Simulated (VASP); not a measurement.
# Ir (P6_3/mmc) in VASP: further runs

Runs on Ir. Level: PBEsol. Tasks: single point.

Everything below comes from runs of VASP 6.6.1. Logs are shortened: lines on timing, memory, paths and dates and some standing lists are left out, and cuts for length are marked.

## Step 1: The cell of the first run

The structure is hexagonal, space group P6_3/mmc (No. 194). Conventional cell: a = 3.441 Å, b = 3.441 Å, c = 5.678 Å, α = 90.00°, β = 90.00°, γ = 120.00°. Within 2.8 Å of Ir (site symmetry 3m) lie 4 Ir at 2.11 to 2.13 Å.

This isn't the form of Ir at room conditions, which is fcc.

## Step 2: Single point, PBEsol

Input file INCAR:

```
SYSTEM = Ir
ALGO     = Normal         ! electronic algorithm
EDIFF    = 1E-6           ! SCF threshold, eV
ENCUT    = 500            ! plane-wave cutoff, eV
GGA      = PS             ! functional
GGA_COMPAT= .FALSE.      
ISIF     = 2              ! what is computed and relaxed
ISMEAR   = 0              ! smearing method
LASPH    = .TRUE.         ! aspherical terms in the spheres
LCHARG   = .FALSE.        ! write CHGCAR
LREAL    = .FALSE.        ! projectors in reciprocal space
LWAVE    = .FALSE.        ! write WAVECAR
NBANDS   = 26             ! bands
NELM     = 120            ! most SCF steps
PREC     = Accurate       ! precision mode
SIGMA    = 0.1            ! smearing width, eV
```

Input file KPOINTS:

```
k-points
0
G
  6 6 4
  0 0 0
```

Input file POSCAR:

```
Ir
1.0
    3.4412818680      0.0000000000      0.0000000000
   -1.7206409340      2.9802375193      0.0000000000
    0.0000000000      0.0000000000      5.6781150822
Ir
4
Direct
    0.3333333333      0.6666666667      0.4375000000
    0.6666666667      0.3333333333      0.9375000000
    0.6666666667      0.3333333333      0.5625000000
    0.3333333333      0.6666666667      0.0625000000
```

Potentials or basis: VASP PAW PBE potentials, release 64 (Ir).

Started as:

```sh
cat potpaw_PBE.64/Ir/POTCAR > POTCAR
mpirun -np 1 vasp_std > vasp.out
```

OUTCAR:

```text
SYSTEM = Ir
   EDIFF = 1E-6
   ENCUT = 500
   GGA = PS
   ISIF = 2
   ISMEAR = 0
   LASPH = .TRUE.
   LREAL = .FALSE.
   NELM = 120
   PREC = Accurate

 ion  position               nearest neighbor table
   1  0.333  0.667  0.438-   3 2.11   3 2.11   3 2.11   4 2.13
   2  0.667  0.333  0.938-   4 2.11   4 2.11   4 2.11   3 2.13
   3  0.667  0.333  0.562-   1 2.11   1 2.11   1 2.11   2 2.13
   4  0.333  0.667  0.062-   2 2.11   2 2.11   2 2.11   1 2.13

  LATTYP: Found a hexagonal cell.
 ALAT       =     3.4412818680
 C/A-ratio  =     1.6500000000

  Lattice vectors:

 A1 = (   3.4412818680,   0.0000000000,   0.0000000000)
 A2 = (  -1.7206409340,   2.9802375193,   0.0000000000)
 A3 = (   0.0000000000,   0.0000000000,   5.6781150822)

Analysis of symmetry for initial positions (statically):
=====================================================================
 Subroutine PRICEL returns:
 Original cell was already a primitive cell.

 Routine SETGRP: Setting up the symmetry group for a
 hexagonal supercell.

 Subroutine GETGRP returns: Found 24 space group operations
 (whereof 12 operations were pure point group operations)
 out of a pool of 24 trial point group operations.

The static configuration has the point symmetry D_3d.
 The point group associated with its full space group is D_6h.

Analysis of symmetry for dynamics (positions and initial velocities):
=====================================================================
 Subroutine PRICEL returns:
 Original cell was already a primitive cell.

 Routine SETGRP: Setting up the symmetry group for a
 hexagonal supercell.

 Subroutine GETGRP returns: Found 24 space group operations
 (whereof 12 operations were pure point group operations)
 out of a pool of 24 trial point group operations.

The dynamic configuration has the point symmetry D_3d.
 The point group associated with its full space group is D_6h.

 Subroutine INISYM returns: Found 24 space group operations
 (whereof 12 operations are pure point group operations),
 and found     1 'primitive' translations

----------------------------------------------------------------------------------------

                                     Primitive cell

  volume of cell :      58.2338

  direct lattice vectors                    reciprocal lattice vectors
     3.441281868  0.000000000  0.000000000     0.290589390  0.167771863  0.000000000
    -1.720640934  2.980237519  0.000000000     0.000000000  0.335543725  0.000000000
     0.000000000  0.000000000  5.678115082     0.000000000  0.000000000  0.176114782

  length of vectors
     3.441281868  3.441281868  5.678115082     0.335543725  0.335543725  0.176114782

  position of ions in fractional coordinates (direct lattice)
     0.333333333  0.666666667  0.437500000
     0.666666667  0.333333333  0.937500000
     0.666666667  0.333333333  0.562500000
     0.333333333  0.666666667  0.062500000

  ion indices of the primitive-cell ions
   primitive index   ion index
                 1           1
                 2           2
                 3           3
                 4           4

----------------------------------------------------------------------------------------

 KPOINTS: k-points

Automatic generation of k-mesh.
 Grid dimensions read from file:
 generate k-points for:    6    6    4

 Generating k-lattice:

  Cartesian coordinates                     Fractional coordinates (reciprocal lattice)
     0.048431565  0.027961977  0.000000000     0.166666667 -0.000000000  0.000000000
     0.000000000  0.055923954  0.000000000     0.000000000  0.166666667  0.000000000
     0.000000000  0.000000000  0.044028696     0.000000000  0.000000000  0.250000000

  Length of vectors
     0.055923954  0.055923954  0.044028696

  Shift w.r.t. Gamma in fractional coordinates (k-lattice)
     0.000000000  0.000000000  0.000000000

 Subroutine IBZKPT returns following result:
 ===========================================

 Found     21 irreducible k-points:

 Following reciprocal coordinates:
            Coordinates               Weight
  0.000000  0.000000  0.000000      1.000000
  0.166667  0.000000  0.000000      6.000000
  0.333333  0.000000  0.000000      6.000000
  0.500000  0.000000  0.000000      3.000000
  0.166667  0.166667  0.000000      6.000000
  0.333333  0.166667  0.000000     12.000000
[... 13 lines left out ...]
  0.333333  0.166667  0.500000     12.000000
  0.333333  0.333333  0.500000      2.000000
   k-points           NKPTS =     21   k-points in BZ     NKDIM =     21   number of bands    NBANDS=     26
   number of dos      NEDOS =    301   number of ions     NIONS =      4
   total plane-waves  NPLWV =  32928
   dimension x,y,z NGX =    28 NGY =   28 NGZ =   42
   dimension x,y,z NGXF=    56 NGYF=   56 NGZF=   84
   ions per type =               4
   NGX,Y,Z   is equivalent  to a cutoff of  13.53, 13.53, 12.30 a.u.
   NGXF,Y,Z  is equivalent  to a cutoff of  27.05, 27.05, 24.59 a.u.
 SYSTEM =  Ir
   PREC   = accura    normal or accurate (medium, high low for compatibility)
   ISTART =      0    job   : 0-new  1-cont  2-samecut
   ICHARG =      2    charge: 1-file 2-atom 10-const
   ISPIN  =      1    spin polarized calculation?
   LNONCOLLINEAR =      F non collinear calculations
   LSORBIT =      F    spin-orbit coupling
   LASPH  =      T    aspherical Exc in radial PAW
   ENCUT  =  500.0 eV  36.75 Ry    6.06 a.u.   6.27  6.27 10.35*2*pi/ulx,y,z
   NELM   =    120;   NELMIN=  2; NELMDL= -5     # of ELM steps
   EDIFF  = 0.1E-05   stopping-criterion for ELM
   LREAL  =      F    real-space projection
   EDIFFG = 0.1E-04   stopping-criterion for IOM
   NSW    =      0    number of steps for IOM
   IBRION =     -1    ionic relax: 0-MD 1-quasi-New 2-CG
   NFREE  =      0    steps in history (QN), initial steepest desc. (CG)
   ISIF   =      2    stress and relaxation
   ISYM   =      2    0-nonsym 1-usesym 2-fastsym
   POTIM  = 0.5000    time-step for ionic-motion
   TEBEG  =    0.0;   TEEND  =   0.0 temperature during run
   PSTRESS=    0.0 pullay stress
   NELECT =      36.0000    total number of electrons
   NUPDOWN=      -1.0000    fix difference up-down
   EMIN   =  10.00;   EMAX   =-10.00  energy-range for DOS
   EFERMI =   0.00;   METHOD = LEGACY
   ISMEAR =     0;   SIGMA  =   0.10  broadening in eV -4-tet -1-fermi 0-gaus
   EFERMI_NEDOS =   21; number of points for ismear=-14 and -15
   IALGO  =     38    algorithm
   IMIX   =      4    mixing-type and parameters
     AMIX     =   0.40;   BMIX     =  1.00
     AMIX_MAG =   1.60;   BMIX_MAG =  1.00
  volume/ion in A,a.u.               =      14.56        98.25
  Fermi-wavevector in a.u.,A,eV,Ry     =   1.394603  2.635417 26.462205  1.944917
  Thomas-Fermi vector in A             =   2.518136
   LORBIT       =      0    0 simple, 1 ext, 2 COOP (PROOUT), +10 PAW based schemes
   GGA     = PS    functional components
   LHFCALC =     F    Hartree Fock is set to
   AEXX    =    0.0000 exact exchange contribution
   IVDW    =     0    specifies the selected vdW correction
   LEPSILON=     F    determine dielectric tensor
   LRPA    =     F    only Hartree local field effects (RPA)
 non-spin polarized calculation
 Gauss-broadening in eV      SIGMA  =   0.10
  energy-cutoff  :      500.00
  volume of cell :       58.23
 maximum number of plane-waves:      1509
 NGX is ok and might be reduce to    28

 number of electron      35.9999999 magnetization

 Free energy of the ion-electron system (eV)
  ---------------------------------------------------
  ext. energy  EPLUGINS =         0.00000000
  ---------------------------------------------------
  free energy    TOTEN  =       -24.70584835 eV

  energy without entropy =      -24.68945460  energy(sigma->0) =      -24.69765148

 E-fermi :  10.7406     XC(G=0): -13.4851

 val. band max:       10.7283766989   @ k =   0.5000   0.0000   0.5000
 cond. band min:      10.8099547933   @ k =   0.3333   0.0000   0.2500
 fundamental gap:      0.0815780945
 Fermi energy:        10.7406383551

 k-point     1 :       0.0000    0.0000    0.0000
  band No.  band energies     occupation
      1      -0.5440      2.00000
      2       1.6048      2.00000
      3       1.6048      2.00000
      4       2.4313      2.00000
      5       2.5358      2.00000
      6       2.5358      2.00000
[... 18 lines left out ...]
     25      22.4309      0.00000
     26      22.4309      0.00000

 k-point     2 :       0.1667    0.0000    0.0000
  band No.  band energies     occupation
      1       0.0808      2.00000
      2       0.9746      2.00000
      3       1.5104      2.00000
      4       1.7362      2.00000
      5       2.7967      2.00000
      6       3.0848      2.00000
[... 18 lines left out ...]
     25      20.3814      0.00000
     26      20.6975      0.00000

 k-point     3 :       0.3333    0.0000    0.0000
  band No.  band energies     occupation
      1       0.5482      2.00000
      2       1.1239      2.00000
      3       1.6537      2.00000
      4       1.8389      2.00000
      5       2.5943      2.00000
      6       3.0343      2.00000
[... 18 lines left out ...]
     25      16.9280      0.00000
     26      19.0718      0.00000

 k-point     4 :       0.5000    0.0000    0.0000
  band No.  band energies     occupation
      1       0.7507      2.00000
      2       0.9496      2.00000
      3       1.9117      2.00000
      4       2.5497      2.00000
      5       2.6068      2.00000
      6       2.6525      2.00000
[... 18 lines left out ...]
     25      15.0105      0.00000
     26      15.9280      0.00000
[... 409 lines left out ...]
      1       1.4985      2.00000
      2       1.4985      2.00000
      3       1.9824      2.00000
      4       1.9824      2.00000
      5       2.8407      2.00000
      6       2.8407      2.00000
[... 18 lines left out ...]
     25      18.6233      0.00000
     26      18.6233      0.00000

 k-point    20 :       0.3333    0.1667    0.5000
  band No.  band energies     occupation
      1       1.3686      2.00000
      2       1.3686      2.00000
      3       2.0888      2.00000
      4       2.0888      2.00000
      5       3.1500      2.00000
      6       3.1500      2.00000
[... 18 lines left out ...]
     25      16.9513      0.00000
     26      16.9513      0.00000

 k-point    21 :       0.3333    0.3333    0.5000
  band No.  band energies     occupation
      1       1.1315      2.00000
      2       1.1315      2.00000
      3       2.1154      2.00000
      4       2.1154      2.00000
      5       3.0546      2.00000
      6       3.0546      2.00000
[... 18 lines left out ...]
     25      14.5346      0.00000
     26      14.5346      0.00000

------------------------ aborting loop because EDIFF is reached ----------------------------------------

  FORCE on cell =-STRESS in cart. coord.  units (eV):
  Direction    XX          YY          ZZ          XY          YZ          ZX
  --------------------------------------------------------------------------------------
  -------------------------------------------------------------------------------------
  Total       61.1115408     61.1115408     57.6555669      0.0000000     -0.0000000      0.0000000
  in kB     1681.3514443   1681.3514444   1586.2678226      0.0000000     -0.0000000      0.0000000
  external PRESSURE =    1649.6569038 kB  Pullay stress =       0.0000000 kB

 VOLUME and BASIS-vectors are now :
 -----------------------------------------------------------------------------
  energy-cutoff  :      500.00
  volume of cell :       58.23
      direct lattice vectors                 reciprocal lattice vectors
     3.441281868  0.000000000  0.000000000     0.290589390  0.167771863  0.000000000
    -1.720640934  2.980237519  0.000000000     0.000000000  0.335543725  0.000000000
     0.000000000  0.000000000  5.678115082     0.000000000  0.000000000  0.176114782

 POSITION                                       TOTAL-FORCE (eV/Angst)
 -----------------------------------------------------------------------------------
     -0.00000      1.98683      2.48418         0.000000      0.000000     -0.712057
      1.72064      0.99341      5.32323        -0.000000     -0.000000     -0.712057
      1.72064      0.99341      3.19394        -0.000000     -0.000000      0.712057
     -0.00000      1.98683      0.35488         0.000000      0.000000      0.712057
 -----------------------------------------------------------------------------------
    total drift:                               -0.000000      0.000000      0.000000

  FREE ENERGIE OF THE ION-ELECTRON SYSTEM (eV)
  ---------------------------------------------------
  free  energy   TOTEN  =       -24.7058483519 eV

  energy  without entropy=      -24.6894546045  energy(sigma->0) =      -24.69765148
```

It took 33 s on 1 thread of Intel Xeon (Emerald Rapids), shared host; peak memory 0.18 GiB.

What came out:

| Property | Result |
| --- | --- |
| Free energy | -24.7058 eV |
| Pressure | 165.0 GPa |
| Largest force | 0.712 eV/Å |
| Band gap on the k mesh | zero (bands 18 and 19 overlap by 0.90 eV) |

Forces in eV/Å, atoms in the order of the input:
```
Ir   0.000  0.000 -0.712
Ir   0.000  0.000 -0.712
Ir   0.000  0.000  0.712
Ir   0.000  0.000  0.712
```

Stress tensor (GPa, compression positive):
```
168.14   0.00   0.00
  0.00 168.14   0.00
  0.00   0.00 158.63
```

Caveat: the stress differs along the axes, from 159 to 168 GPa; the PAW data sets were made with another functional, which shifts forces and pressure a little; spin-orbit coupling is left out, which moves the levels of the heavy elements.

## Step 3: Single point, PBEsol

This run uses another cell than the first one, of 18.58 Å³/atom.

Input file INCAR:

```
SYSTEM = Ir
PREC = Accurate
ENCUT = 560
EDIFF = 1E-6
ISMEAR = 0
SIGMA = 0.1
LREAL = .False.
LASPH = .True.
NELM = 120
ALGO = Normal
ISIF = 2
LWAVE = .False.
LCHARG = .False.
GGA = PS
NBANDS = 42
GGA_COMPAT = .False.
```

Input file KPOINTS:

```
regular mesh
0
Gamma
  6 6 4
  0 0 0
```

Input file POSCAR:

```
Ir
1.0
    4.2285370282      0.0000000000      0.0000000000
   -2.1142685141      3.6620204873      0.0000000000
    0.0000000000      0.0000000000      4.8007405458
Ir
4
Direct
    0.0000000000      0.0000000000      0.2500000000
    0.0000000000      0.0000000000      0.7500000000
    0.3333333333      0.6666666667      0.7500000000
    0.6666666667      0.3333333333      0.2500000000
```

Potentials or basis: VASP PAW PBE potentials, release 64 (Ir_sv_GW).

Started as:

```sh
cat potpaw_PBE.64/Ir_sv_GW/POTCAR > POTCAR
mpirun -np 1 vasp_std > vasp.out
```

OUTCAR:

```text
SYSTEM = Ir
   PREC = Accurate
   ENCUT = 560
   EDIFF = 1E-6
   ISMEAR = 0
   LREAL = .False.
   LASPH = .True.
   NELM = 120
   ISIF = 2
   GGA = PS

 ion  position               nearest neighbor table
   1  0.000  0.000  0.250-   2 2.40   2 2.40   4 2.44   4 2.44   4 2.44
   2  0.000  0.000  0.750-   1 2.40   1 2.40   3 2.44   3 2.44   3 2.44
   3  0.333  0.667  0.750-   2 2.44   2 2.44   2 2.44
   4  0.667  0.333  0.250-   1 2.44   1 2.44   1 2.44

  LATTYP: Found a hexagonal cell.
 ALAT       =     4.2285370282
 C/A-ratio  =     1.1353195003

  Lattice vectors:

 A1 = (   4.2285370282,   0.0000000000,   0.0000000000)
 A2 = (  -2.1142685141,   3.6620204873,   0.0000000000)
 A3 = (   0.0000000000,   0.0000000000,   4.8007405458)

Analysis of symmetry for initial positions (statically):
=====================================================================
 Subroutine PRICEL returns:
 Original cell was already a primitive cell.

 Routine SETGRP: Setting up the symmetry group for a
 hexagonal supercell.

 Subroutine GETGRP returns: Found 24 space group operations
 (whereof 12 operations were pure point group operations)
 out of a pool of 24 trial point group operations.

[... 166 lines left out ...]

 val. band max:        8.2630704763   @ k =   0.3333   0.1667   0.0000
 cond. band min:       8.2858553857   @ k =   0.3333   0.0000   0.5000
 fundamental gap:      0.0227849094
 Fermi energy:         8.2851697207

 k-point     1 :       0.0000    0.0000    0.0000
  band No.  band energies     occupation
      1     -84.6230      2.00000
      2     -84.5145      2.00000
      3     -83.8366      2.00000
      4     -83.8337      2.00000
      5     -42.1878      2.00000
      6     -41.5745      2.00000
[... 934 lines left out ...]
     41      10.4212      0.00000
     42      10.4212      0.00000

------------------------ aborting loop because EDIFF is reached ----------------------------------------

  FORCE on cell =-STRESS in cart. coord.  units (eV):
  Direction    XX          YY          ZZ          XY          YZ          ZX
  --------------------------------------------------------------------------------------
  -------------------------------------------------------------------------------------
  Total       -0.6283324     -0.6283324     -0.6207593     -0.0000000      0.0000000      0.0000000
  in kB      -13.5419401    -13.5419401    -13.3787233     -0.0000000      0.0000000      0.0000000
  external PRESSURE =     -13.4875345 kB  Pullay stress =       0.0000000 kB

 VOLUME and BASIS-vectors are now :
 -----------------------------------------------------------------------------
  energy-cutoff  :      560.00
  volume of cell :       74.34
      direct lattice vectors                 reciprocal lattice vectors
     4.228537028  0.000000000  0.000000000     0.236488410  0.136536647  0.000000000
    -2.114268514  3.662020487  0.000000000     0.000000000  0.273073295  0.000000000
     0.000000000  0.000000000  4.800740546     0.000000000  0.000000000  0.208301197

 POSITION                                       TOTAL-FORCE (eV/Angst)
 -----------------------------------------------------------------------------------
      0.00000      0.00000      1.20019         0.000000     -0.000000     -0.000000
      0.00000      0.00000      3.60056        -0.000000      0.000000     -0.000000
     -0.00000      2.44135      3.60056         0.000000     -0.000000      0.000000
      2.11427      1.22067      1.20019        -0.000000     -0.000000     -0.000000
 -----------------------------------------------------------------------------------
    total drift:                               -0.000000      0.000000     -0.000000

  FREE ENERGIE OF THE ION-ELECTRON SYSTEM (eV)
  ---------------------------------------------------
  free  energy   TOTEN  =       -35.0669485732 eV

  energy  without entropy=      -35.0142050807  energy(sigma->0) =      -35.04057683
```

stdout:

```text
POSCAR found type information on POSCAR Ir
 POSCAR found :  1 types and       4 ions
 scaLAPACK will be used
 -----------------------------------------------------------------------------
|                                                                             |
|                                                                             |
|     You enforced a specific xc type in the INCAR file but a different       |
|     I HOPE YOU KNOW WHAT YOU ARE DOING!                                     |
|                                                                             |
 -----------------------------------------------------------------------------

 LDA part: xc-table for (Slater+PW92), standard interpolation
 POSCAR, INCAR and KPOINTS ok, starting setup
 FFT: planning ... GRIDC
 FFT: planning ... GRID_SOFT
 FFT: planning ... GRID
 WAVECAR not read
 entering main loop
```

Run time: 37 s. Hardware: 1 thread of Intel Xeon 6975P-C (Granite Rapids), shared host; peak memory 0.24 GiB.

What came out:

```
Free energy            : -35.0669 eV
Pressure               : -1.3 GPa
Band gap on the k mesh : zero (bands 34 and 35 overlap by 1.00 eV)
```

Caveat: the PAW data sets were made with another functional, which shifts forces and pressure a little; spin-orbit coupling is left out, which moves the levels of the heavy elements.

The gap in the log of VASP goes by the Fermi energy; the results here count the filled bands.